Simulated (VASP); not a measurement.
# MgO (I4/mmm) in VASP: single point with PBE

Aim: the single point of MgO with PBE.

Program: VASP 6.6.1. These are calculated values, not measurements. Logs are shortened: lines on timing, memory, paths and dates and some standing lists are left out, and cuts for length are marked.

### Step 1. The cell of the first run

Symmetry: I4/mmm, No. 139, tetragonal system. Conventional cell: a = 2.952 Å, b = 2.952 Å, c = 4.217 Å, α = 90.00°, β = 90.00°, γ = 90.00°. Within 2.8 Å of Mg (site symmetry 4/mmm) lie 6 O at 2.09 to 2.11 Å. Within 2.8 Å of O (site symmetry 4/mmm) lie 6 Mg at 2.09 to 2.11 Å.

### Step 2. Single point, PBE

The input, INCAR:

```
ALGO     = Normal         # electronic algorithm
EDIFF    = 1E-6           # SCF threshold, eV
ENCUT    = 840            # plane-wave cutoff, eV
GGA      = PE             # functional
GGA_COMPAT= F            
ISIF     = 2              # what is computed and relaxed
ISMEAR   = 0              # smearing method
LASPH    = T              # aspherical terms in the spheres
LCHARG   = F              # write CHGCAR
LREAL    = F              # projectors in reciprocal space
LWAVE    = F              # write WAVECAR
NBANDS   = 15             # bands
NELM     = 120            # most SCF steps
PREC     = Accurate       # precision mode
SIGMA    = 0.02           # smearing width, eV
```

The input, KPOINTS:

```
k-points
0
Gamma
  8 8 8
```

The input, POSCAR:

```
MgO
1.0
    0.0000000000      2.0874150000      2.1085000000
    2.0874150000      0.0000000000      2.1085000000
    2.0874150000      2.0874150000      0.0000000000
Mg O
1 1
Direct
    0.0000000000      0.0000000000      0.0000000000
    0.5000000000      0.5000000000      0.5000000000
```

Potentials or basis: VASP PAW PBE potentials, release 64 (Mg_sv, O).

Launch:

```
$ cat potpaw_PBE.64/Mg_sv/POTCAR potpaw_PBE.64/O/POTCAR > POTCAR
$ mpirun -np 1 vasp_std > vasp.out
```

OUTCAR:

```text
EDIFF = 1E-6
   ENCUT = 840
   GGA = PE
   ISIF = 2
   ISMEAR = 0
   LASPH = T
   LREAL = F
   NELM = 120
   PREC = Accurate

 ion  position               nearest neighbor table
   1  0.000  0.000  0.000-   2 2.09   2 2.09   2 2.09   2 2.09   2 2.11   2 2.11
   2  0.500  0.500  0.500-   1 2.09   1 2.09   1 2.09   1 2.09   1 2.11   1 2.11

  LATTYP: Found a body centered tetragonal cell.
 ALAT       =     2.9520506033
 C/A-ratio  =     1.4284985479

  Lattice vectors:

 A1 = (  -2.0874150000,   0.0000000000,   2.1085000000)
 A2 = (   2.0874150000,   0.0000000000,   2.1085000000)
 A3 = (   0.0000000000,   2.0874150000,  -2.1085000000)

Analysis of symmetry for initial positions (statically):
=====================================================================
 Subroutine PRICEL returns:
 Original cell was already a primitive cell.

 Routine SETGRP: Setting up the symmetry group for a
 body centered tetragonal supercell.

 Subroutine GETGRP returns: Found 16 space group operations
 (whereof 16 operations were pure point group operations)
 out of a pool of 16 trial point group operations.

The static configuration has the point symmetry D_4h.

Analysis of symmetry for dynamics (positions and initial velocities):
=====================================================================
 Subroutine PRICEL returns:
 Original cell was already a primitive cell.

 Routine SETGRP: Setting up the symmetry group for a
 body centered tetragonal supercell.

 Subroutine GETGRP returns: Found 16 space group operations
 (whereof 16 operations were pure point group operations)
 out of a pool of 16 trial point group operations.

The dynamic configuration has the point symmetry D_4h.

 Subroutine INISYM returns: Found 16 space group operations
 (whereof 16 operations are pure point group operations),
 and found     1 'primitive' translations

----------------------------------------------------------------------------------------

                                     Primitive cell

  volume of cell :      18.3747

  direct lattice vectors                    reciprocal lattice vectors
     0.000000000  2.087415000  2.108500000    -0.239530711  0.239530711  0.237135404
     2.087415000  0.000000000  2.108500000     0.239530711 -0.239530711  0.237135404
     2.087415000  2.087415000  0.000000000     0.239530711  0.239530711 -0.237135404

  length of vectors
     2.966997410  2.966997410  2.952050603     0.413501056  0.413501056  0.413501056

  position of ions in fractional coordinates (direct lattice)
     0.000000000  0.000000000  0.000000000
     0.500000000  0.500000000  0.500000000

  ion indices of the primitive-cell ions
   primitive index   ion index
                 1           1
                 2           2

----------------------------------------------------------------------------------------

 KPOINTS: k-points

Automatic generation of k-mesh.
 Grid dimensions read from file:
 generate k-points for:    8    8    8

 Generating k-lattice:

  Cartesian coordinates                     Fractional coordinates (reciprocal lattice)
    -0.029941339  0.029941339  0.029641926     0.125000000 -0.000000000  0.000000000
     0.029941339 -0.029941339  0.029641926    -0.000000000  0.125000000  0.000000000
     0.029941339  0.029941339 -0.029641926     0.000000000  0.000000000  0.125000000

  Length of vectors
     0.051687632  0.051687632  0.051687632

  Shift w.r.t. Gamma in fractional coordinates (k-lattice)
     0.000000000  0.000000000  0.000000000

 Subroutine IBZKPT returns following result:
 ===========================================

 Found     59 irreducible k-points:

 Following reciprocal coordinates:
            Coordinates               Weight
  0.000000  0.000000  0.000000      1.000000
  0.125000  0.000000  0.000000      8.000000
  0.250000  0.000000  0.000000      8.000000
  0.375000  0.000000  0.000000      8.000000
  0.500000  0.000000  0.000000      4.000000
  0.125000  0.125000  0.000000      2.000000
[... 16 lines left out ...]
  0.250000  0.000000  0.125000     16.000000
  0.375000  0.000000  0.125000     16.000000
 [... further k-points ...]
   k-points           NKPTS =     59   k-points in BZ     NKDIM =     59   number of bands    NBANDS=     15
   number of dos      NEDOS =    301   number of ions     NIONS =      2
   total plane-waves  NPLWV =  21952
   dimension x,y,z NGX =    28 NGY =   28 NGZ =   28
   dimension x,y,z NGXF=    56 NGYF=   56 NGZF=   56
   ions per type =               1   1
   NGX,Y,Z   is equivalent  to a cutoff of  15.69, 15.69, 15.77 a.u.
   NGXF,Y,Z  is equivalent  to a cutoff of  31.38, 31.38, 31.54 a.u.
 SYSTEM =  unknown system
   PREC   = accura    normal or accurate (medium, high low for compatibility)
   ISTART =      0    job   : 0-new  1-cont  2-samecut
   ICHARG =      2    charge: 1-file 2-atom 10-const
   ISPIN  =      1    spin polarized calculation?
   LNONCOLLINEAR =      F non collinear calculations
   LSORBIT =      F    spin-orbit coupling
   LASPH  =      T    aspherical Exc in radial PAW
   ENCUT  =  840.0 eV  61.74 Ry    7.86 a.u.   7.01  7.01  6.98*2*pi/ulx,y,z
   NELM   =    120;   NELMIN=  2; NELMDL= -5     # of ELM steps
   EDIFF  = 0.1E-05   stopping-criterion for ELM
   LREAL  =      F    real-space projection
   EDIFFG = 0.1E-04   stopping-criterion for IOM
   NSW    =      0    number of steps for IOM
   IBRION =     -1    ionic relax: 0-MD 1-quasi-New 2-CG
   NFREE  =      0    steps in history (QN), initial steepest desc. (CG)
   ISIF   =      2    stress and relaxation
   ISYM   =      2    0-nonsym 1-usesym 2-fastsym
   POTIM  = 0.5000    time-step for ionic-motion
   TEBEG  =    0.0;   TEEND  =   0.0 temperature during run
   PSTRESS=    0.0 pullay stress
   NELECT =      16.0000    total number of electrons
   NUPDOWN=      -1.0000    fix difference up-down
   EMIN   =  10.00;   EMAX   =-10.00  energy-range for DOS
   EFERMI =   0.00;   METHOD = LEGACY
   ISMEAR =     0;   SIGMA  =   0.02  broadening in eV -4-tet -1-fermi 0-gaus
   EFERMI_NEDOS =   21; number of points for ismear=-14 and -15
   IALGO  =     38    algorithm
   IMIX   =      4    mixing-type and parameters
     AMIX     =   0.40;   BMIX     =  1.00
     AMIX_MAG =   1.60;   BMIX_MAG =  1.00
  volume/ion in A,a.u.               =       9.19        62.00
  Fermi-wavevector in a.u.,A,eV,Ry     =   1.563296  2.954200 33.251183  2.443893
  Thomas-Fermi vector in A             =   2.666088
   LORBIT       =      0    0 simple, 1 ext, 2 COOP (PROOUT), +10 PAW based schemes
   GGA     = PE    functional components
   LHFCALC =     F    Hartree Fock is set to
   AEXX    =    0.0000 exact exchange contribution
   IVDW    =     0    specifies the selected vdW correction
   LEPSILON=     F    determine dielectric tensor
   LRPA    =     F    only Hartree local field effects (RPA)
 non-spin polarized calculation
 Gauss-broadening in eV      SIGMA  =   0.02
  energy-cutoff  :      840.00
  volume of cell :       18.37
 maximum number of plane-waves:      1036
   NGX = 13   NGY = 13   NGZ = 13

 number of electron      15.9999993 magnetization

 Free energy of the ion-electron system (eV)
  ---------------------------------------------------
  ext. energy  EPLUGINS =         0.00000000
  ---------------------------------------------------
  free energy    TOTEN  =       -11.86090166 eV

  energy without entropy =      -11.86090166  energy(sigma->0) =      -11.86090166

 E-fermi :   3.2456     XC(G=0): -11.4748

 val. band max:        3.0490959102   @ k =   0.0000   0.0000   0.0000
 cond. band min:       7.9372027491   @ k =   0.0000   0.0000   0.0000
 fundamental gap:      4.8881068390
 Fermi energy:         3.2456102476

 k-point     1 :       0.0000    0.0000    0.0000
  band No.  band energies     occupation
      1     -69.1747      2.00000
      2     -35.9013      2.00000
      3     -35.8958      2.00000
      4     -35.8958      2.00000
      5     -14.2981      2.00000
      6       3.0286      2.00000
      7       3.0286      2.00000
      8       3.0491      2.00000
      9       7.9372      0.00000
     10      18.8654      0.00000
     11      18.9727      0.00000
     12      18.9727      0.00000
     13      22.8945      0.00000
     14      24.5290      0.00000
     15      24.8595      0.00000

 k-point     2 :       0.1250    0.0000    0.0000
  band No.  band energies     occupation
      1     -69.1736      2.00000
      2     -35.9121      2.00000
      3     -35.9005      2.00000
      4     -35.8972      2.00000
      5     -14.1253      2.00000
      6       2.0772      2.00000
      7       2.9252      2.00000
      8       2.9329      2.00000
      9       8.8480      0.00000
     10      17.2520      0.00000
     11      19.2651      0.00000
     12      19.3471      0.00000
     13      23.6257      0.00000
     14      23.9029      0.00000
     15      25.1227      0.00000

 k-point     3 :       0.2500    0.0000    0.0000
  band No.  band energies     occupation
      1     -69.1704      2.00000
      2     -35.9447      2.00000
      3     -35.9046      2.00000
      4     -35.9002      2.00000
      5     -13.6768      2.00000
      6       0.3500      2.00000
      7       2.6810      2.00000
      8       2.6867      2.00000
      9      10.2868      0.00000
     10      15.7245      0.00000
     11      19.7625      0.00000
     12      19.9160      0.00000
     13      23.2905      0.00000
     14      23.4517      0.00000
     15      25.3628      0.00000
[... 343 lines left out ...]
 k-point    23 :       0.2500    0.0000    0.1250
  band No.  band energies     occupation
      1     -69.1706      2.00000
      2     -35.9343      2.00000
      3     -35.9090      2.00000
      4     -35.9038      2.00000
      5     -13.7194      2.00000
      6       0.7443      2.00000
      7       2.5306      2.00000
      8       2.5524      2.00000
      9      10.4413      0.00000
     10      15.3767      0.00000
     11      19.6214      0.00000
     12      19.9985      0.00000
     13      21.3022      0.00000
     14      25.0778      0.00000
     15      27.3727      0.00000

 k-point    24 :       0.3750    0.0000    0.1250
  band No.  band energies     occupation
      1     -69.1673      2.00000
      2     -35.9656      2.00000
      3     -35.9126      2.00000
      4     -35.9078      2.00000
      5     -13.2382      2.00000
      6      -0.6058      2.00000
      7       2.1677      2.00000
      8       2.3186      2.00000
      9      11.4784      0.00000
     10      15.0763      0.00000
     11      18.6879      0.00000
     12      20.0865      0.00000
     13      22.5703      0.00000
     14      25.7319      0.00000
     15      26.8313      0.00000

 [... further k-points ...]
[... 5 lines left out ...]
  --------------------------------------------------------------------------------------
  -------------------------------------------------------------------------------------
  Total        0.9754598      0.9754598      0.7070464      0.0000000     -0.0000000      0.0000000
  in kB       85.0547888     85.0547888     61.6505989      0.0000000     -0.0000000      0.0000000
  external PRESSURE =      77.2533921 kB  Pullay stress =       0.0000000 kB

 VOLUME and BASIS-vectors are now :
 -----------------------------------------------------------------------------
  energy-cutoff  :      840.00
  volume of cell :       18.37
      direct lattice vectors                 reciprocal lattice vectors
     0.000000000  2.087415000  2.108500000    -0.239530711  0.239530711  0.237135404
     2.087415000  0.000000000  2.108500000     0.239530711 -0.239530711  0.237135404
     2.087415000  2.087415000  0.000000000     0.239530711  0.239530711 -0.237135404

 POSITION                                       TOTAL-FORCE (eV/Angst)
 -----------------------------------------------------------------------------------
      0.00000      0.00000      0.00000        -0.000000      0.000000      0.000000
      2.08742      2.08742      2.10850         0.000000     -0.000000      0.000000
 -----------------------------------------------------------------------------------
    total drift:                                0.000000      0.000000      0.000000

  FREE ENERGIE OF THE ION-ELECTRON SYSTEM (eV)
  ---------------------------------------------------
  free  energy   TOTEN  =       -11.8609016587 eV

  energy  without entropy=      -11.8609016587  energy(sigma->0) =      -11.86090166
```

It took 24 s on 1 thread of Intel Xeon Platinum 8259CL at 2.50GHz (Skylake/Cascade Lake), shared host; peak memory 0.17 GiB.

Results:

* Free energy: -11.8609 eV
* Pressure: 7.7 GPa
* Band gap on the k mesh: 4.89 eV

Caveat: the cell stands under pressure.
